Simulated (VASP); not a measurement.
# Al6H17 (a cell with a defect) in VASP: a series of runs, part 3 of 3

VASP 6.6.1. Earlier steps stand in the parts before.

## (6) Single point, r2SCAN

Contents of POSCAR:

```
Al6H17
1.0
    5.4329100000      0.0000000000      0.0000000000
    0.0000000000      7.4137870000      0.0000000000
    0.0000000000      0.0000000000      5.8051510000
Al H
6 17
Direct
    0.7459722322      0.9113560991      0.0252189822
    0.2816722530      0.0422995697     -0.0698517575
    0.2803469964      0.5593632512      0.5956089687
    0.4467771415     -0.0104534970      0.4978165081
    0.7931844997      0.4255315131      0.5016923763
    0.0286586746      0.5041013452      0.0250294954
    0.2263427887      0.2564006762      0.4163199200
    0.6055686547      0.1426126755      0.2851433150
    0.3677587149      0.7727764501      0.4381109122
    0.8450351653      1.0025780347      0.3301722901
    0.0304440898      0.1577196647      0.0733658780
    0.0196211607      0.3165318885      0.7748980173
   -0.0481509909      0.7490638725      0.3935814934
    0.8908301444      0.7843764597      0.5564713131
    1.0434739394      0.0852330934      0.5418980488
    0.0974431750      0.1087028802      0.2371170018
    0.3466466406      0.7282243204      0.1105225342
    0.9167830868      0.7496303846      0.2749627012
    0.6993857804      0.3853361312      0.0457007923
    0.2798132124      0.7820429694      0.9480718073
    0.8815165353      0.9096700512      0.5473931686
    0.6170358059      0.4713245741      1.0573712897
    0.3989574648      0.3363058583      0.3471916579
```

Contents of INCAR.step1:

```
PREC = Accurate ; ENCUT = 440
ISMEAR = -1 ; SIGMA = 0.05
LREAL = False ; LASPH = True
NELM = 120 ; NBANDS = 34
NELECT = 23.0 ; GGA = PE
ALGO = Normal ; EDIFF = 1E-5
LWAVE = True ; LCHARG = False
GGA_COMPAT = False
```

Contents of INCAR.step2:

```
PREC = Accurate ; ENCUT = 440
EDIFF = 1E-6 ; ISMEAR = -1
SIGMA = 0.05 ; LREAL = False
LASPH = True ; NELM = 120
ALGO = Normal ; ISIF = 2
LWAVE = False ; LCHARG = False
METAGGA = R2SCAN ; LMIXTAU = True
NBANDS = 34 ; NELECT = 23.0
ISTART = 1 ; GGA_COMPAT = False
```

Contents of KPOINTS:

```
regular mesh
0
Gamma
  2 1 2
```

Potentials or basis: VASP PAW PBE potentials, release 64 (Al, H).

Command:

```
cat potpaw_PBE.64/Al/POTCAR potpaw_PBE.64/H/POTCAR > POTCAR
cp INCAR.step1 INCAR
mpirun -np 1 vasp_std > vasp.out
cp INCAR.step2 INCAR
mpirun -np 1 vasp_std > vasp.out
```

Wall time 2.6 min (1 thread of Intel Xeon 8481C, shared host); peak memory 0.3 GiB.

It converged, with:

```
Free energy   : -102.2100 eV
Largest force : 5.807 eV/Å
```

Forces in eV/Å, atoms in the order of the input:
```
Al  -0.361 -0.198 -0.452
Al   0.196  1.723  0.044
Al   1.293  0.520 -0.772
Al   0.299  0.015  0.102
Al  -1.022 -1.256  0.358
Al  -0.784 -0.441  0.240
H    1.180  0.550 -0.248
H    0.891 -0.586 -0.156
H   -0.260 -0.996  0.137
H   -0.766  1.226  0.890
H    0.460 -0.472  1.540
H    0.570  0.726 -0.142
H    1.269 -0.249  3.135
H   -0.570  1.281  1.503
H    0.410  0.010 -0.416
H   -0.778  0.732 -1.661
H   -1.118  0.725 -2.020
H   -1.330 -0.464 -5.634
H    0.412 -0.826 -0.170
H    0.763 -1.688  2.065
H    0.352 -0.504  0.847
H    0.047  0.939 -0.030
H   -1.156 -0.765  0.842
```

Levels at points of the mesh, in eV from the Fermi level:
```
           k point  band 7  band 8  band 9  band 10  band 11  band 12  band 13  band 14  band 15  band 16
(0.00, 0.00, 0.00)   -3.27   -2.57   -2.42    -1.27    -0.91     0.13     0.63     1.18     1.59     1.77
(0.50, 0.00, 0.00)   -3.25   -2.82   -2.70    -1.37    -0.85    -0.26     0.46     0.98     1.29     1.92
(0.00, 0.00, 0.50)   -3.22   -2.97   -2.65    -1.83    -0.39     0.04     0.71     1.82     1.89     2.29
(0.50, 0.00, 0.50)   -3.45   -3.34   -3.12    -2.03    -1.26    -0.02     1.13     1.58     2.05     2.51
```

Caveat: the k points lie up to 0.85 Å⁻¹ apart, too coarse for converged energies and pressures of a metal; the cell carries a net charge on a neutralising background, which shifts energy and pressure; the cell is charged against a uniform background, so pressure and absolute levels hang on convention; the PAW data sets were made with another functional, which shifts forces and pressure a little; an odd number of electrons without spin polarisation forces a metal; a magnetic or distorted state may lie lower.

## (7) Single point, r2SCAN

Contents of POSCAR:

```
Al6H17
1.0
    5.4329100000      0.0000000000      0.0000000000
    0.0000000000      7.4137870000      0.0000000000
    0.0000000000      0.0000000000      5.8051510000
Al H
6 17
Direct
    0.7329405420      0.9193277336      0.0531080070
    0.3105886164      0.0979796155     -0.0859064648
    0.2139185078      0.5907102537      0.4782132282
    0.4755278479      0.0027381418      0.5332505563
    0.8579748238      0.3910821824      0.5065845832
    0.0072889115      0.5250622927      0.0108007526
    0.3726916146      0.0721493617      0.2518625269
    0.6238645588      0.1349647623     -0.0079756754
    0.3651266080      0.7895425105      0.4564050100
    0.7756800683      0.8629462918      0.2718447806
    0.2022856996      0.2968928026      0.0026183643
    0.1924199002      0.3720230970      0.4760255160
    0.2622351557      0.5808232689      0.1902276099
    0.8906460810      0.6095939902      0.4413149632
    0.8774487337      0.1510833802      0.5668930920
    0.0766071958     -0.0160241992     -0.0240303827
    0.4633428494      0.8765156053     -0.0321783189
    0.8324636337      0.7179191957     -0.0434097235
    0.8147567326      0.3717668177      0.1462494257
    0.1807870920      0.6238646996      0.7576374844
    0.6177168405      0.8856472407      0.7263376956
    0.8070812879      0.4344068693      0.7764311385
    0.5083095431      0.4760589966      0.4988845251
```

Contents of INCAR.step1:

```
SYSTEM = Al6H17
PREC = Accurate
ENCUT = 440
ISMEAR = -1
SIGMA = 0.05
LREAL = .False.
LASPH = .True.
NELM = 120
NBANDS = 34
NELECT = 36.0
GGA = PE
ALGO = Normal
EDIFF = 1E-5
LWAVE = .True.
LCHARG = .False.
GGA_COMPAT = .False.
```

Contents of INCAR.step2:

```
SYSTEM = Al6H17
PREC = Accurate
ENCUT = 440
EDIFF = 1E-6
ISMEAR = -1
SIGMA = 0.05
LREAL = .False.
LASPH = .True.
NELM = 120
ALGO = Normal
ISIF = 2
LWAVE = .False.
LCHARG = .True.
METAGGA = R2SCAN
LMIXTAU = .True.
LELF = .True.
LVHAR = .True.
NBANDS = 34
NELECT = 36.0
ISTART = 1
GGA_COMPAT = .False.
```

Contents of KPOINTS:

```
Automatic mesh
0
Gamma
  2 1 2
  0 0 0
```

Potentials or basis: VASP PAW PBE potentials, release 64 (Al, H).

Command:

```
cat potpaw_PBE.64/Al/POTCAR potpaw_PBE.64/H/POTCAR > POTCAR
cp INCAR.step1 INCAR
mpirun -np 1 vasp_std > vasp.out
cp INCAR.step2 INCAR
mpirun -np 1 vasp_std > vasp.out
```

OUTCAR:

```text
SYSTEM = Al6H17
   PREC = Accurate
   ENCUT = 440
   EDIFF = 1E-6
   ISMEAR = -1
   LREAL = .False.
   LASPH = .True.
   NELM = 120
   ISIF = 2
   METAGGA = R2SCAN
   NELECT = 36.0
   ISTART = 1

 ion  position               nearest neighbor table
   1  0.733  0.919  0.053-  10 1.36  17 1.58  18 1.68   8 1.74  16 1.98  21 2.01   2 2.77   4 3.18
                             6 3.29
   2  0.311  0.098  0.914-  16 1.57  11 1.67   8 1.78  17 1.87   7 2.00   4 2.49   1 2.77
[... 377 lines left out ...]
  Total        3.0774604      3.0247678     13.7959147      4.9793167      1.5133822     -3.4670480
  in kB       21.0871031     20.7260474     94.5311513     34.1188353     10.3698643    -23.7566007
  external PRESSURE =      45.4481006 kB  Pullay stress =       0.0000000 kB

 VOLUME and BASIS-vectors are now :
 -----------------------------------------------------------------------------
  energy-cutoff  :      440.00
  volume of cell :      233.82
      direct lattice vectors                 reciprocal lattice vectors
     5.432910000  0.000000000  0.000000000     0.184063421  0.000000000  0.000000000
     0.000000000  7.413787000  0.000000000     0.000000000  0.134883832  0.000000000
     0.000000000  0.000000000  5.805151000     0.000000000  0.000000000  0.172260808

 POSITION                                       TOTAL-FORCE (eV/Angst)
 -----------------------------------------------------------------------------------
      3.98200      6.81570      0.30830        -0.210635      2.130028     -5.424615
      1.68740      0.72640      5.30645         0.970539      0.132433      0.805037
      1.16220      4.37940      2.77610         1.896148      0.952834      0.101006
      2.58350      0.02030      3.09560        -0.114918      0.222438     -1.281329
      4.66130      2.89940      2.94080        -1.499655     -2.060841     -0.472126
      0.03960      3.89270      0.06270         0.000400     -0.660990     -1.169761
[... 15 lines left out ...]
      4.38480      3.22060      4.50730         0.584507      0.273008      0.778226
      2.76160      3.52940      2.89610         0.883201     -0.110362     -0.100033
 -----------------------------------------------------------------------------------
    total drift:                                0.002542      0.000529      0.001933

  FREE ENERGIE OF THE ION-ELECTRON SYSTEM (eV)
  ---------------------------------------------------
  free  energy   TOTEN  =       -91.9671125784 eV

  energy  without entropy=      -91.9671125173  energy(sigma->0) =      -91.96711255
```

OUTCAR.step1:

```text
SYSTEM = Al6H17
   PREC = Accurate
   ENCUT = 440
   ISMEAR = -1
   LREAL = .False.
   LASPH = .True.
[... 406 lines left out ...]
      0.03960      3.89270      0.06270         0.025743     -0.636352     -1.046346
[... 15 lines left out ...]
      4.38480      3.22060      4.50730         0.484374      0.268167      0.808716
      2.76160      3.52940      2.89610         0.855013     -0.126239     -0.092189
 -----------------------------------------------------------------------------------
    total drift:                                0.000410      0.001362     -0.000847

  FREE ENERGIE OF THE ION-ELECTRON SYSTEM (eV)
  ---------------------------------------------------
  free  energy   TOTEN  =       -72.0325583963 eV

  energy  without entropy=      -72.0325574727  energy(sigma->0) =      -72.03255793
```

Wall time 2.3 min (1 thread of Intel Xeon 8481C, shared host); peak memory 0.29 GiB.

What came out:

| Item | Value |
| --- | --- |
| Free energy | -91.9671 eV |
| Largest force | 5.832 eV/Å |

Forces in eV/Å, atoms in the order of the input:
```
Al  -0.211  2.130 -5.425
Al   0.971  0.132  0.805
Al   1.896  0.953  0.101
Al  -0.115  0.222 -1.281
Al  -1.500 -2.061 -0.472
Al   0.000 -0.661 -1.170
H    0.399 -0.083  1.096
H    0.595  0.008 -0.233
H   -0.544 -0.068 -0.067
H    0.463 -0.673  5.038
H   -0.219  0.814 -0.326
H   -1.540 -0.407  0.149
H   -0.969  0.028 -0.842
H    0.797  0.475  0.010
H   -0.783  1.025 -0.679
H   -1.934 -0.610  0.467
H   -1.333 -0.544  0.683
H    0.655 -1.135  0.186
H    0.530  0.744  0.982
H   -0.164 -0.332  0.963
H    1.537 -0.119 -0.664
H    0.585  0.273  0.778
H    0.883 -0.110 -0.100
```

Caveat: the k points lie up to 0.85 Å⁻¹ apart, too coarse for converged energies, forces and pressures; the cell carries a net charge on a neutralising background, which shifts energy and pressure; the cell is charged against a uniform background, so pressure and absolute levels hang on convention; the PAW data sets were made with another functional, which shifts forces and pressure a little.
